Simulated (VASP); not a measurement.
A run of VASP 6.6.1:

File INCAR:

```
ALGO = Normal
EDIFF = 1E-6
ENCUT = 520
GGA = PE
ISIF = 2
ISMEAR = -1
LASPH = T
LCHARG = T
LELF = T
LREAL = F
LVHAR = T
LWAVE = F
NBANDS = 12
NELM = 80
PREC = Accurate
SIGMA = 0.08
```

File KPOINTS:

```
k-points
0
Gamma
  16 16 16
```

POSCAR

```
Ga
1.0
    2.7353052329      0.0000000000      0.0000000000
    0.0000000000      2.7353052329      0.0000000000
    0.0000000000      0.0000000000      2.7353052329
Ga
1
Direct
    0.0000000000      0.0000000000      0.0000000000
```

Potentials or basis: VASP PAW PBE potentials, release 64 (Ga_d).

Command:

```console
$ cat potpaw_PBE.64/Ga_d/POTCAR > POTCAR
$ mpirun -np 1 vasp_std > vasp.out
```

Hardware: 1 thread of Intel(R) Xeon(R) 6975P-C (Granite Rapids), on a shared host.

**Question.** Estimate the wall time of this run.

**Answer.** Wall time 9.2 s on 1 thread of Intel(R) Xeon(R) 6975P-C (Granite Rapids), on a shared host, peak memory 0.15 GiB. Counts: scf iterations 10, k points 165.
